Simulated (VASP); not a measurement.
# Si3Ge (P-4m2) in VASP: a series of runs

The runs below take Si3Ge through single point, relaxation of cell and atoms, with r2SCAN.

Program: VASP 6.6.1. These are calculated values, not measurements. Logs are shortened: lines on timing, memory, paths and dates and some standing lists are left out, and cuts for length are marked.

## Step 1: The cell of the first run

The structure is tetragonal, space group P-4m2 (No. 115). The conventional cell has a = 3.888 Å, b = 3.888 Å, c = 5.484 Å, α = 90.00°, β = 90.00°, γ = 90.00°. Si (site symmetry 2mm) has 2 Si at 2.36 Å and 2 Ge at 2.39 Å within 3.1 Å. Si (site symmetry -4m2) has 4 Si at 2.36 Å within 3.1 Å. Ge (site symmetry -4m2) has 4 Si at 2.39 Å within 3.2 Å.

## Step 2: Single point, r2SCAN

POSCAR

```
Si3Ge
1.0
    3.8880966146      0.0000000000      0.0000000000
    0.0000000000      3.8880966146      0.0000000000
    0.0000000000      0.0000000000      5.4836776114
Si Ge
3 1
Direct
    0.5000000000      0.0000000000      0.7548774919
    0.5000000000      0.5000000000      0.0000000000
    0.0000000000      0.5000000000      0.2451225081
    0.0000000000      0.0000000000      0.5000000000
```

INCAR.step1

```
SYSTEM = Si3Ge
ALGO = Normal
EDIFF = 1E-4
ENCUT = 520
GGA = PE
ISMEAR = 0
LASPH = .TRUE.
LCHARG = .FALSE.
LREAL = .FALSE.
LWAVE = .TRUE.
NBANDS = 21
NELM = 100
PREC = Accurate
SIGMA = 0.01
```

INCAR.step2

```
SYSTEM = Si3Ge
ALGO = Normal
EDIFF = 1E-7
ENCUT = 520
ISIF = 2
ISMEAR = 0
ISTART = 1
LASPH = .TRUE.
LCHARG = .FALSE.
LMIXTAU = .TRUE.
LREAL = .FALSE.
LWAVE = .FALSE.
METAGGA = R2SCAN
NBANDS = 21
NELM = 100
PREC = Accurate
SIGMA = 0.01
```

KPOINTS

```
k-points
0
G
  6 6 6
  0 0 0
```

Potentials or basis: VASP PAW PBE potentials, release 64 (Si, Ge_d).

Command:

```sh
> cat potpaw_PBE.64/Si/POTCAR potpaw_PBE.64/Ge_d/POTCAR > POTCAR
> cp INCAR.step1 INCAR
> mpirun -np 1 vasp_std > vasp.out
> cp INCAR.step2 INCAR
> mpirun -np 1 vasp_std > vasp.out
```

OUTCAR:

```text
SYSTEM = Si3Ge
   EDIFF = 1E-7
   ENCUT = 520
   ISIF = 2
   ISMEAR = 0
   ISTART = 1
   LASPH = .TRUE.
   LREAL = .FALSE.
   METAGGA = R2SCAN
   NELM = 100
   PREC = Accurate

 ion  position               nearest neighbor table
   1  0.500  0.000  0.755-   2 2.36   2 2.36   4 2.39   4 2.39
   2  0.500  0.500  0.000-   1 2.36   3 2.36   1 2.36   3 2.36
   3  0.000  0.500  0.245-   2 2.36   2 2.36   4 2.39   4 2.39
   4  0.000  0.000  0.500-   1 2.39   3 2.39   3 2.39   1 2.39

  LATTYP: Found a simple tetragonal cell.
 ALAT       =     3.8880966146
 C/A-ratio  =     1.4103758612

  Lattice vectors:

 A1 = (   3.8880966146,   0.0000000000,   0.0000000000)
 A2 = (   0.0000000000,   3.8880966146,   0.0000000000)
 A3 = (   0.0000000000,   0.0000000000,   5.4836776114)

Analysis of symmetry for initial positions (statically):
=====================================================================
 Subroutine PRICEL returns:
 Original cell was already a primitive cell.

 Routine SETGRP: Setting up the symmetry group for a
 simple tetragonal supercell.

 Subroutine GETGRP returns: Found  8 space group operations
 (whereof  8 operations were pure point group operations)
 out of a pool of 16 trial point group operations.

The static configuration has the point symmetry D_2d.

Analysis of symmetry for dynamics (positions and initial velocities):
=====================================================================
 Subroutine PRICEL returns:
 Original cell was already a primitive cell.

 Routine SETGRP: Setting up the symmetry group for a
 simple tetragonal supercell.

 Subroutine GETGRP returns: Found  8 space group operations
 (whereof  8 operations were pure point group operations)
 out of a pool of 16 trial point group operations.

The dynamic configuration has the point symmetry D_2d.

 Subroutine INISYM returns: Found  8 space group operations
 (whereof  8 operations are pure point group operations),
 and found     1 'primitive' translations

----------------------------------------------------------------------------------------

                                     Primitive cell

  volume of cell :      82.8984

[... 88 lines left out ...]
   LSORBIT =      F    spin-orbit coupling
   LASPH  =      T    aspherical Exc in radial PAW
   ENCUT  =  520.0 eV  38.22 Ry    6.18 a.u.   7.23  7.23 10.20*2*pi/ulx,y,z
   NELM   =    100;   NELMIN=  2; NELMDL=  0     # of ELM steps
   EDIFF  = 0.1E-06   stopping-criterion for ELM
   LREAL  =      F    real-space projection
   EDIFFG = 0.1E-05   stopping-criterion for IOM
   NSW    =      0    number of steps for IOM
   IBRION =     -1    ionic relax: 0-MD 1-quasi-New 2-CG
   NFREE  =      0    steps in history (QN), initial steepest desc. (CG)
   ISIF   =      2    stress and relaxation
   ISYM   =      2    0-nonsym 1-usesym 2-fastsym
   POTIM  = 0.5000    time-step for ionic-motion
   TEBEG  =    0.0;   TEEND  =   0.0 temperature during run
   PSTRESS=    0.0 pullay stress
   NELECT =      26.0000    total number of electrons
   NUPDOWN=      -1.0000    fix difference up-down
   EMIN   =  10.00;   EMAX   =-10.00  energy-range for DOS
   EFERMI =   0.00;   METHOD = LEGACY
   ISMEAR =     0;   SIGMA  =   0.01  broadening in eV -4-tet -1-fermi 0-gaus
   EFERMI_NEDOS =   21; number of points for ismear=-14 and -15
   IALGO  =     38    algorithm
   IMIX   =      4    mixing-type and parameters
     AMIX     =   0.40;   BMIX     =  1.00
     AMIX_MAG =   1.60;   BMIX_MAG =  1.00
  volume/ion in A,a.u.               =      20.72       139.86
  Fermi-wavevector in a.u.,A,eV,Ry     =   1.112288  2.101920 16.832920  1.237185
  Thomas-Fermi vector in A             =   2.248861
   LORBIT       =      0    0 simple, 1 ext, 2 COOP (PROOUT), +10 PAW based schemes
   METAGGA = R2SCAN    functional components
   LHFCALC =     F    Hartree Fock is set to
   AEXX    =    0.0000 exact exchange contribution
   IVDW    =     0    specifies the selected vdW correction
   LEPSILON=     F    determine dielectric tensor
   LRPA    =     F    only Hartree local field effects (RPA)
 non-spin polarized calculation
 Gauss-broadening in eV      SIGMA  =   0.01
  energy-cutoff  :      520.00
  volume of cell :       82.90
 maximum number of plane-waves:      2252
 NGX is ok and might be reduce to    30
   NGX = 15   NGY = 15   NGZ = 21

 number of electron      26.0000021 magnetization

 Free energy of the ion-electron system (eV)
  ---------------------------------------------------
  ext. energy  EPLUGINS =         0.00000000
  ---------------------------------------------------
  free energy    TOTEN  =       -40.14633910 eV

  energy without entropy =      -40.14633910  energy(sigma->0) =      -40.14633910

 E-fermi :   5.5694     XC(G=0): -10.1114

 val. band max:        5.4599469424   @ k =   0.0000   0.0000   0.0000
 cond. band min:       6.0360611285   @ k =   0.5000   0.5000   0.0000
 fundamental gap:      0.5761141861
 Fermi energy:         5.5693985177

 k-point     1 :       0.0000    0.0000    0.0000
  band No.  band energies     occupation
      1     -19.4145      2.00000
      2     -19.4047      2.00000
      3     -19.4047      2.00000
      4     -19.3793      2.00000
      5     -19.3728      2.00000
      6      -7.2696      2.00000
[... 565 lines left out ...]
     20      13.7789      0.00000
     21      14.0527      0.00000

 [... further k-points ...]

------------------------ aborting loop because EDIFF is reached ----------------------------------------

  FORCE on cell =-STRESS in cart. coord.  units (eV):
  Direction    XX          YY          ZZ          XY          YZ          ZX
  --------------------------------------------------------------------------------------
  -------------------------------------------------------------------------------------
  Total       -0.0769274     -0.0769274     -0.0689427      0.0000000      0.0000000      0.0000000
  in kB       -1.4867758     -1.4867758     -1.3324551      0.0000000      0.0000000      0.0000000
  external PRESSURE =      -1.4353356 kB  Pullay stress =       0.0000000 kB

 VOLUME and BASIS-vectors are now :
 -----------------------------------------------------------------------------
  energy-cutoff  :      520.00
  volume of cell :       82.90
      direct lattice vectors                 reciprocal lattice vectors
     3.888096615  0.000000000  0.000000000     0.257195255  0.000000000  0.000000000
     0.000000000  3.888096615  0.000000000     0.000000000  0.257195255  0.000000000
     0.000000000  0.000000000  5.483677611     0.000000000  0.000000000  0.182359371

 POSITION                                       TOTAL-FORCE (eV/Angst)
 -----------------------------------------------------------------------------------
      1.94405      0.00000      4.13950         0.000000     -0.000000      0.019938
      1.94405      1.94405      0.00000         0.000000      0.000000      0.000000
      0.00000      1.94405      1.34417         0.000000     -0.000000     -0.019938
      0.00000      0.00000      2.74184        -0.000000     -0.000000      0.000000
 -----------------------------------------------------------------------------------
    total drift:                               -0.000000      0.000000     -0.000000

  FREE ENERGIE OF THE ION-ELECTRON SYSTEM (eV)
  ---------------------------------------------------
  free  energy   TOTEN  =       -40.1463391048 eV

  energy  without entropy=      -40.1463391048  energy(sigma->0) =      -40.14633910
```

OUTCAR.step1:

```text
SYSTEM = Si3Ge
   EDIFF = 1E-4
   ENCUT = 520
   GGA = PE
   ISMEAR = 0
[... 806 lines left out ...]
      1.94405      0.00000      4.13950         0.000000     -0.000000      0.087583
      1.94405      1.94405      0.00000         0.000000      0.000000      0.000000
      0.00000      1.94405      1.34417        -0.000000      0.000000     -0.087583
      0.00000      0.00000      2.74184        -0.000000      0.000000      0.000000
 -----------------------------------------------------------------------------------
    total drift:                               -0.000000      0.000000      0.000000

  FREE ENERGIE OF THE ION-ELECTRON SYSTEM (eV)
  ---------------------------------------------------
  free  energy   TOTEN  =       -20.7084926499 eV

  energy  without entropy=      -20.7084926499  energy(sigma->0) =      -20.70849265
```

OSZICAR.step1:

```text
N       E                     dE             d eps       ncg     rms          rms(c)
DAV:   1     0.162461653394E+03    0.16246E+03   -0.11970E+04  2013   0.195E+03
DAV:   2     0.221121937733E+01   -0.16025E+03   -0.15252E+03  1806   0.541E+02
DAV:   3    -0.201606013625E+02   -0.22372E+02   -0.22148E+02  2081   0.107E+02
DAV:   4    -0.209952179293E+02   -0.83462E+00   -0.83413E+00  2013   0.220E+01
DAV:   5    -0.210149067579E+02   -0.19689E-01   -0.19687E-01  2206   0.381E+00    0.629E+00
DAV:   6    -0.208028501531E+02    0.21206E+00   -0.11009E-01  1940   0.195E+00    0.380E+00
DAV:   7    -0.207054825776E+02    0.97368E-01   -0.21167E-01  1845   0.238E+00    0.246E-01
DAV:   8    -0.207076079026E+02   -0.21253E-02   -0.15860E-02  1985   0.104E+00    0.145E-01
DAV:   9    -0.207084419007E+02   -0.83400E-03   -0.16535E-03  1962   0.273E-01    0.822E-02
DAV:  10    -0.207084926499E+02   -0.50749E-04   -0.78114E-05  1568   0.628E-02
   1 F= -.20708493E+02 E0= -.20708493E+02  d E =-.104220E-75
```

Wall time 2.4 min (1 thread of AMD EPYC 9R45 (Zen 5), shared host); peak memory 0.2 GiB.

What came out:

| Property | Result |
| --- | --- |
| Free energy | -40.1463 eV |
| Pressure | -0.1 GPa |
| Largest force | 0.020 eV/Å |
| Band gap on the k mesh | 0.58 eV, indirect (least direct gap 0.85 eV) |

Forces on the atoms (eV/Å):
```
Si   0.000  0.000  0.020
Si   0.000  0.000  0.000
Si   0.000  0.000 -0.020
Ge   0.000  0.000  0.000
```

Caveat: the PAW data sets were made with another functional, which shifts forces and pressure a little. A k mesh can miss the band edges.

## Step 3: Relaxation of cell and atoms, r2SCAN

This run uses another cell than the first one, of 21.17 Å³/atom, 1.021 times its volume.

POSCAR

```
Si3Ge
1.0
    3.9162185818      0.0000000000      0.0000000000
    0.0000000000      3.9162185818      0.0000000000
    0.0000000000      0.0000000000      5.5213670674
Si Ge
3 1
Direct
    0.5000000000      0.0000000000      0.7558950885
    0.5000000000      0.5000000000      0.0000000000
    0.0000000000      0.5000000000      0.2441049115
    0.0000000000      0.0000000000      0.5000000000
```

INCAR.step1

```
PREC = Accurate
ENCUT = 600
ISMEAR = -1
SIGMA = 0.02
LREAL = False
LASPH = True
NELM = 100
GGA = PE
ALGO = Normal
EDIFF = 1E-4
LWAVE = True
LCHARG = False
```

INCAR.step2

```
PREC = Accurate
ENCUT = 600
EDIFF = 1E-7
ISMEAR = -1
SIGMA = 0.02
LREAL = False
LASPH = True
NELM = 100
ALGO = Normal
ISIF = 3
LWAVE = False
LCHARG = False
METAGGA = R2SCAN
LMIXTAU = True
IBRION = 2
NSW = 80
EDIFFG = -0.005
ISTART = 1
```

KPOINTS

```
Automatic mesh
0
Gamma
  6 6 4
```

Potentials or basis: VASP PAW PBE potentials, release 64 (Si, Ge_d).

Command:

```sh
> cat potpaw_PBE.64/Si/POTCAR potpaw_PBE.64/Ge_d/POTCAR > POTCAR
> cp INCAR.step1 INCAR
> mpirun -np 1 vasp_std > vasp.out
> cp INCAR.step2 INCAR
> mpirun -np 1 vasp_std > vasp.out
```

Wall time 7.8 min (1 thread of AMD EPYC 9R45 (Zen 5), shared host); peak memory 0.23 GiB.

Results (log left out):

```
Free energy                            : -40.1462 eV
Relaxed volume                         : 20.70 Å³/atom
Relaxed cell                           : a = 3.887 Å, b = 3.887 Å, c = 5.481 Å, α = 90.00°, β = 90.00°, γ = 90.00°
Space group after relaxing (to 0.05 Å) : P-4m2 (No. 115)
Energy gained by relaxing              : 3.1 meV/atom
Ionic steps                            : 6
Pressure after relaxing                : 0.0 GPa
Band gap on the k mesh                 : 0.57 eV, indirect (least direct gap 0.85 eV)
```

The path:
```
step  energy change (eV)  largest force (eV/Å)  pressure (GPa)  volume (Å³)
   1              0.0000                0.0710           -1.96        84.68
   2             -0.0069                0.0202            1.43        81.54
   3             -0.0122                0.0415            0.04        82.76
   4             -0.0121                0.0420           -0.02        82.80
   5             -0.0122                0.0103           -0.03        82.81
   6             -0.0123                0.0015           -0.03        82.81
```

Final structure:
```cif
data_structure
_symmetry_space_group_name_H-M 'P 1'
_symmetry_Int_Tables_number 1
_cell_length_a 3.8868
_cell_length_b 3.8868
_cell_length_c 5.4815
_cell_angle_alpha 90.000
_cell_angle_beta 90.000
_cell_angle_gamma 90.000
_cell_volume 82.81
loop_
_atom_site_label
_atom_site_type_symbol
_atom_site_fract_x
_atom_site_fract_y
_atom_site_fract_z
_atom_site_occupancy
Si1 Si 0.50000 0.00000 0.75510 1
Si2 Si 0.50000 0.50000 0.00000 1
Si3 Si 0.00000 0.50000 0.24490 1
Ge1 Ge 0.00000 0.00000 0.50000 1
```

Levels at points of the mesh, in eV from the valence-band top:
```
           k point  band 9  band 10  band 11  band 12  band 13  band 14  band 15  band 16  band 17
(0.00, 0.00, 0.00)   -3.10    -3.10    -0.03     0.00     0.00     0.85     1.02     2.73     2.73
(0.50, 0.00, 0.00)   -5.73    -3.96    -3.89    -1.62    -1.34     2.44     2.83     4.97     5.13
(0.50, 0.50, 0.00)   -8.22    -3.12    -3.06    -3.06    -3.01     0.57     1.04     1.04     1.20
(0.00, 0.00, 0.50)   -3.64    -2.18    -2.18    -1.92    -1.92     1.10     1.44     3.41     3.54
(0.50, 0.00, 0.50)   -7.24    -1.52    -1.34    -1.30    -1.18     1.28     1.76     3.47     3.58
(0.50, 0.50, 0.50)   -8.05    -4.05    -4.05    -4.05    -3.97     4.52     4.73     4.73     4.89
```

Caveat: the PAW data sets were made with another functional, which shifts forces and pressure a little. A k mesh can miss the band edges.
